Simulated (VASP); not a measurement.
# Hf3Si2 (Pm-3m) in VASP: single point with PBE

Aim: the single point of Hf3Si2 with PBE.

Everything below comes from runs of VASP 6.6.1. Logs are shortened: lines on timing, memory, paths and dates and some standing lists are left out, and cuts for length are marked.

## 1. The cell of the first run

The structure is cubic, space group Pm-3m (No. 221). The conventional cell has a = 4.398 Å, b = 4.398 Å, c = 4.398 Å, α = 90.00°, β = 90.00°, γ = 90.00°. Within 2.9 Å of Hf (site symmetry 4/mmm) lie 2 Si at 2.20 Å. Within 4.1 Å of Si (site symmetry m-3m) lie 12 Hf at 3.11 Å and 8 Si at 3.81 Å. Si (site symmetry m-3m) has 6 Hf at 2.20 Å within 2.9 Å.

## 2. Single point, PBE

Contents of INCAR:

```
  PREC = Accurate
  ENCUT = 520
  EDIFF = 1E-7
  ISMEAR = 0
  SIGMA = 0.1
  LREAL = False
  LASPH = True
  NELM = 100
  ALGO = Normal
  ISIF = 2
  LWAVE = False
  LCHARG = True
  GGA = PE
  LELF = True
  LVHAR = True
  NBANDS = 27
```

Contents of KPOINTS:

```
regular mesh
0
Gamma
  4 4 4
```

Contents of POSCAR:

```
Hf3Si2
1.0
    4.3980030800      0.0000000000      0.0000000000
    0.0000000000      4.3980030800      0.0000000000
    0.0000000000      0.0000000000      4.3980030800
Hf Si
3 2
Direct
    0.5000000000      0.0000000000      0.0000000000
    0.0000000000      0.5000000000      0.0000000000
    0.0000000000      0.0000000000      0.5000000000
    0.5000000000      0.5000000000      0.5000000000
    0.0000000000      0.0000000000      0.0000000000
```

Potentials or basis: VASP PAW PBE potentials, release 64 (Hf_pv, Si).

Started as:

```
$ cat potpaw_PBE.64/Hf_pv/POTCAR potpaw_PBE.64/Si/POTCAR > POTCAR
$ mpirun -np 1 vasp_std > vasp.out
```

OUTCAR:

```text
PREC = Accurate
   ENCUT = 520
   EDIFF = 1E-7
   ISMEAR = 0
   LREAL = False
   LASPH = True
   NELM = 100
   ISIF = 2
   GGA = PE

 ion  position               nearest neighbor table
   1  0.500  0.000  0.000-   5 2.20   5 2.20   4 3.11   2 3.11   3 3.11   4 3.11   2 3.11   4 3.11
                             4 3.11   2 3.11   3 3.11   3 3.11   3 3.11   2 3.11
   2  0.000  0.500  0.000-   5 2.20   5 2.20   4 3.11   1 3.11   3 3.11   4 3.11   1 3.11   3 3.11
                             3 3.11   3 3.11   1 3.11   4 3.11   4 3.11   1 3.11
   3  0.000  0.000  0.500-   5 2.20   5 2.20   4 3.11   1 3.11   1 3.11   2 3.11   2 3.11   2 3.11
                             4 3.11   2 3.11   1 3.11   4 3.11   1 3.11   4 3.11
   4  0.500  0.500  0.500-   1 3.11   2 3.11   3 3.11   1 3.11   2 3.11   1 3.11   3 3.11   1 3.11
                             2 3.11   3 3.11   2 3.11   3 3.11
   5  0.000  0.000  0.000-   1 2.20   2 2.20   3 2.20   3 2.20   2 2.20   1 2.20

  LATTYP: Found a simple cubic cell.
 ALAT       =     4.3980030800

  Lattice vectors:

 A1 = (   4.3980030800,   0.0000000000,   0.0000000000)
 A2 = (   0.0000000000,   4.3980030800,   0.0000000000)
 A3 = (   0.0000000000,   0.0000000000,   4.3980030800)

Analysis of symmetry for initial positions (statically):
=====================================================================
 Subroutine PRICEL returns:
 Original cell was already a primitive cell.

 Routine SETGRP: Setting up the symmetry group for a
 simple cubic supercell.

 Subroutine GETGRP returns: Found 48 space group operations
 (whereof 48 operations were pure point group operations)
 out of a pool of 48 trial point group operations.

The static configuration has the point symmetry O_h .

Analysis of symmetry for dynamics (positions and initial velocities):
=====================================================================
 Subroutine PRICEL returns:
 Original cell was already a primitive cell.

 Routine SETGRP: Setting up the symmetry group for a
 simple cubic supercell.

 Subroutine GETGRP returns: Found 48 space group operations
 (whereof 48 operations were pure point group operations)
 out of a pool of 48 trial point group operations.

The dynamic configuration has the point symmetry O_h .

 Subroutine INISYM returns: Found 48 space group operations
 (whereof 48 operations are pure point group operations),
 and found     1 'primitive' translations

----------------------------------------------------------------------------------------

                                     Primitive cell

  volume of cell :      85.0681

  direct lattice vectors                    reciprocal lattice vectors
     4.398003080  0.000000000  0.000000000     0.227375921  0.000000000  0.000000000
     0.000000000  4.398003080  0.000000000     0.000000000  0.227375921  0.000000000
     0.000000000  0.000000000  4.398003080     0.000000000  0.000000000  0.227375921

  length of vectors
     4.398003080  4.398003080  4.398003080     0.227375921  0.227375921  0.227375921

  position of ions in fractional coordinates (direct lattice)
     0.500000000  0.000000000  0.000000000
     0.000000000  0.500000000  0.000000000
     0.000000000  0.000000000  0.500000000
     0.500000000  0.500000000  0.500000000
     0.000000000  0.000000000  0.000000000

  ion indices of the primitive-cell ions
   primitive index   ion index
                 1           1
                 2           2
                 3           3
                 4           4
                 5           5

----------------------------------------------------------------------------------------

 KPOINTS: regular mesh

Automatic generation of k-mesh.
 Grid dimensions read from file:
 generate k-points for:    4    4    4

 Generating k-lattice:

  Cartesian coordinates                     Fractional coordinates (reciprocal lattice)
     0.056843980  0.000000000  0.000000000     0.250000000  0.000000000  0.000000000
     0.000000000  0.056843980  0.000000000     0.000000000  0.250000000  0.000000000
     0.000000000  0.000000000  0.056843980     0.000000000  0.000000000  0.250000000

  Length of vectors
     0.056843980  0.056843980  0.056843980

  Shift w.r.t. Gamma in fractional coordinates (k-lattice)
     0.000000000  0.000000000  0.000000000

 Subroutine IBZKPT returns following result:
 ===========================================

 Found     10 irreducible k-points:

 Following reciprocal coordinates:
            Coordinates               Weight
  0.000000  0.000000  0.000000      1.000000
  0.250000  0.000000  0.000000      6.000000
  0.500000  0.000000  0.000000      3.000000
  0.250000  0.250000  0.000000     12.000000
  0.500000  0.250000  0.000000     12.000000
  0.500000  0.500000  0.000000      3.000000
  0.250000  0.250000  0.250000      8.000000
  0.500000  0.250000  0.250000     12.000000
  0.500000  0.500000  0.250000      6.000000
  0.500000  0.500000  0.500000      1.000000
   k-points           NKPTS =     10   k-points in BZ     NKDIM =     10   number of bands    NBANDS=     27
   number of dos      NEDOS =    301   number of ions     NIONS =      5
   total plane-waves  NPLWV =  46656
   dimension x,y,z NGX =    36 NGY =   36 NGZ =   36
   dimension x,y,z NGXF=    72 NGYF=   72 NGZF=   72
   ions per type =               3   2
   NGX,Y,Z   is equivalent  to a cutoff of  13.61, 13.61, 13.61 a.u.
   NGXF,Y,Z  is equivalent  to a cutoff of  27.22, 27.22, 27.22 a.u.
 SYSTEM =  unknown system
   PREC   = accura    normal or accurate (medium, high low for compatibility)
   ISTART =      0    job   : 0-new  1-cont  2-samecut
   ICHARG =      2    charge: 1-file 2-atom 10-const
   ISPIN  =      1    spin polarized calculation?
   LNONCOLLINEAR =      F non collinear calculations
   LSORBIT =      F    spin-orbit coupling
   LASPH  =      T    aspherical Exc in radial PAW
   ENCUT  =  520.0 eV  38.22 Ry    6.18 a.u.   8.18  8.18  8.18*2*pi/ulx,y,z
   NELM   =    100;   NELMIN=  2; NELMDL= -5     # of ELM steps
   EDIFF  = 0.1E-06   stopping-criterion for ELM
   LREAL  =      F    real-space projection
   EDIFFG = 0.1E-05   stopping-criterion for IOM
   NSW    =      0    number of steps for IOM
   IBRION =     -1    ionic relax: 0-MD 1-quasi-New 2-CG
   NFREE  =      0    steps in history (QN), initial steepest desc. (CG)
   ISIF   =      2    stress and relaxation
   ISYM   =      2    0-nonsym 1-usesym 2-fastsym
   POTIM  = 0.5000    time-step for ionic-motion
   TEBEG  =    0.0;   TEEND  =   0.0 temperature during run
   PSTRESS=    0.0 pullay stress
   NELECT =      38.0000    total number of electrons
   NUPDOWN=      -1.0000    fix difference up-down
   EMIN   =  10.00;   EMAX   =-10.00  energy-range for DOS
   EFERMI =   0.00;   METHOD = LEGACY
   ISMEAR =     0;   SIGMA  =   0.10  broadening in eV -4-tet -1-fermi 0-gaus
   EFERMI_NEDOS =   21; number of points for ismear=-14 and -15
   IALGO  =     38    algorithm
   IMIX   =      4    mixing-type and parameters
     AMIX     =   0.40;   BMIX     =  1.00
     AMIX_MAG =   1.60;   BMIX_MAG =  1.00
  volume/ion in A,a.u.               =      17.01       114.81
  Fermi-wavevector in a.u.,A,eV,Ry     =   1.251451  2.364899 21.308485  1.566129
  Thomas-Fermi vector in A             =   2.385398
   LORBIT       =      0    0 simple, 1 ext, 2 COOP (PROOUT), +10 PAW based schemes
   GGA     = PE    functional components
   LHFCALC =     F    Hartree Fock is set to
   AEXX    =    0.0000 exact exchange contribution
   IVDW    =     0    specifies the selected vdW correction
   LEPSILON=     F    determine dielectric tensor
   LRPA    =     F    only Hartree local field effects (RPA)
 non-spin polarized calculation
 Gauss-broadening in eV      SIGMA  =   0.10
  energy-cutoff  :      520.00
  volume of cell :       85.07
 maximum number of plane-waves:      2320
 NGX is ok and might be reduce to    36
   NGX = 17   NGY = 17   NGZ = 17

 number of electron      38.0000008 magnetization

 Free energy of the ion-electron system (eV)
  ---------------------------------------------------
  ext. energy  EPLUGINS =         0.00000000
  ---------------------------------------------------
  free energy    TOTEN  =       -35.77276006 eV

  energy without entropy =      -35.75764851  energy(sigma->0) =      -35.76520428

 E-fermi :   7.2526     XC(G=0): -11.6329

 val. band max:        7.2175699285   @ k =   0.5000   0.2500   0.2500
 cond. band min:       7.3770185719   @ k =   0.5000   0.5000   0.2500
 fundamental gap:      0.1594486434
 Fermi energy:         7.2526069274

 k-point     1 :       0.0000    0.0000    0.0000
  band No.  band energies     occupation
      1     -23.6440      2.00000
      2     -23.6440      2.00000
      3     -23.6440      2.00000
      4     -22.9153      2.00000
      5     -22.9153      2.00000
      6     -22.9153      2.00000
[... 19 lines left out ...]
     26       9.6766      0.00000
     27       9.6766      0.00000

 k-point     2 :       0.2500    0.0000    0.0000
  band No.  band energies     occupation
      1     -23.5979      2.00000
      2     -23.5979      2.00000
      3     -23.5784      2.00000
      4     -22.9401      2.00000
      5     -22.9401      2.00000
      6     -22.9228      2.00000
[... 19 lines left out ...]
     26      10.9698      0.00000
     27      10.9698      0.00000

 k-point     3 :       0.5000    0.0000    0.0000
  band No.  band energies     occupation
      1     -23.5438      2.00000
      2     -23.5438      2.00000
      3     -23.4801      2.00000
      4     -23.0677      2.00000
      5     -22.9841      2.00000
      6     -22.9841      2.00000
[... 19 lines left out ...]
     26       9.9623      0.00000
     27      12.9974      0.00000

 k-point     4 :       0.2500    0.2500    0.0000
  band No.  band energies     occupation
      1     -23.7215      2.00000
      2     -23.5497      2.00000
      3     -23.3834      2.00000
      4     -23.1089      2.00000
      5     -22.9491      2.00000
      6     -22.9391      2.00000
[... 19 lines left out ...]
     26      10.8564      0.00000
     27      11.2426      0.00000

 k-point     5 :       0.5000    0.2500    0.0000
  band No.  band energies     occupation
      1     -23.7580      2.00000
      2     -23.4917      2.00000
      3     -23.2448      2.00000
      4     -23.2106      2.00000
      5     -22.9971      2.00000
      6     -22.9834      2.00000
[... 19 lines left out ...]
     26      10.5273      0.00000
     27      11.5877      0.00000

 k-point     6 :       0.5000    0.5000    0.0000
  band No.  band energies     occupation
      1     -23.8584      2.00000
      2     -23.4264      2.00000
      3     -23.2930      2.00000
      4     -23.0717      2.00000
      5     -22.9968      2.00000
      6     -22.9968      2.00000
[... 19 lines left out ...]
     26      10.9242      0.00000
     27      11.4885      0.00000

 k-point     7 :       0.2500    0.2500    0.2500
  band No.  band energies     occupation
      1     -23.8763      2.00000
      2     -23.3504      2.00000
      3     -23.3504      2.00000
      4     -23.1266      2.00000
      5     -23.0801      2.00000
      6     -23.0801      2.00000
[... 19 lines left out ...]
     26      10.0568      0.00000
     27      12.0418      0.00000

 k-point     8 :       0.5000    0.2500    0.2500
  band No.  band energies     occupation
      1     -23.9567      2.00000
      2     -23.2905      2.00000
      3     -23.2231      2.00000
      4     -23.2219      2.00000
      5     -23.1866      2.00000
      6     -23.0544      2.00000
[... 19 lines left out ...]
     26      11.0382      0.00000
     27      11.5605      0.00000

 k-point     9 :       0.5000    0.5000    0.2500
  band No.  band energies     occupation
      1     -24.0742      2.00000
      2     -23.2914      2.00000
      3     -23.2101      2.00000
      4     -23.2022      2.00000
      5     -23.2022      2.00000
      6     -23.0712      2.00000
[... 19 lines left out ...]
     26      11.1079      0.00000
     27      12.2604      0.00000

 k-point    10 :       0.5000    0.5000    0.5000
  band No.  band energies     occupation
      1     -24.2134      2.00000
      2     -23.2898      2.00000
      3     -23.2898      2.00000
      4     -23.2898      2.00000
      5     -23.0706      2.00000
      6     -23.0706      2.00000
[... 19 lines left out ...]
     26      10.7998      0.00000
     27      13.5418      0.00000

------------------------ aborting loop because EDIFF is reached ----------------------------------------

  FORCE on cell =-STRESS in cart. coord.  units (eV):
  Direction    XX          YY          ZZ          XY          YZ          ZX
  --------------------------------------------------------------------------------------
  -------------------------------------------------------------------------------------
  Total       23.3700500     23.3700500     23.3700500      0.0000000      0.0000000     -0.0000000
  in kB      440.1529694    440.1529694    440.1529694      0.0000000      0.0000000     -0.0000000
  external PRESSURE =     440.1529694 kB  Pullay stress =       0.0000000 kB

 VOLUME and BASIS-vectors are now :
 -----------------------------------------------------------------------------
  energy-cutoff  :      520.00
  volume of cell :       85.07
      direct lattice vectors                 reciprocal lattice vectors
     4.398003080  0.000000000  0.000000000     0.227375921  0.000000000  0.000000000
     0.000000000  4.398003080  0.000000000     0.000000000  0.227375921  0.000000000
     0.000000000  0.000000000  4.398003080     0.000000000  0.000000000  0.227375921

 POSITION                                       TOTAL-FORCE (eV/Angst)
 -----------------------------------------------------------------------------------
      2.19900      0.00000      0.00000         0.000000      0.000000      0.000000
      0.00000      2.19900      0.00000         0.000000      0.000000      0.000000
      0.00000      0.00000      2.19900         0.000000      0.000000      0.000000
      2.19900      2.19900      2.19900         0.000000      0.000000      0.000000
      0.00000      0.00000      0.00000         0.000000      0.000000      0.000000
 -----------------------------------------------------------------------------------
    total drift:                                0.000000      0.000000     -0.000000

  FREE ENERGIE OF THE ION-ELECTRON SYSTEM (eV)
  ---------------------------------------------------
  free  energy   TOTEN  =       -35.7727600577 eV

  energy  without entropy=      -35.7576485081  energy(sigma->0) =      -35.76520428
```

It took 17 s on 1 thread of AMD EPYC 9R45 (Zen 5), shared host; peak memory 0.17 GiB.

What came out:

```yaml
Free_energy: -35.7728 eV
Pressure: 44.0 GPa
Band_gap_on_the_k_mesh: zero (band 19 reaches 7.52 eV, above the bottom of band 20 at 6.92 eV)
```

Levels at points of the mesh, in eV from the Fermi level:
| k point | band 15 | band 16 | band 17 | band 18 | band 19 | band 20 | band 21 | band 22 | band 23 | band 24 |
| --- | --- | --- | --- | --- | --- | --- | --- | --- | --- | --- |
| (0.00, 0.00, 0.00) | -2.44 | -2.44 | -1.44 | -1.44 | -1.44 | 1.94 | 1.94 | 1.94 | 2.01 | 2.18 |
| (0.50, 0.00, 0.00) | -2.78 | -2.51 | -1.91 | -1.91 | -0.56 | 0.99 | 1.13 | 1.35 | 1.35 | 1.71 |
| (0.50, 0.50, 0.00) | -2.97 | -2.96 | -2.85 | -0.62 | -0.62 | 0.48 | 0.95 | 0.95 | 2.42 | 2.51 |
| (0.50, 0.50, 0.50) | -2.45 | -2.45 | -2.45 | 0.26 | 0.26 | 0.26 | 0.79 | 0.79 | 0.79 | 3.02 |

Caveat: spin-orbit coupling is left out, which moves the levels of the heavy elements.
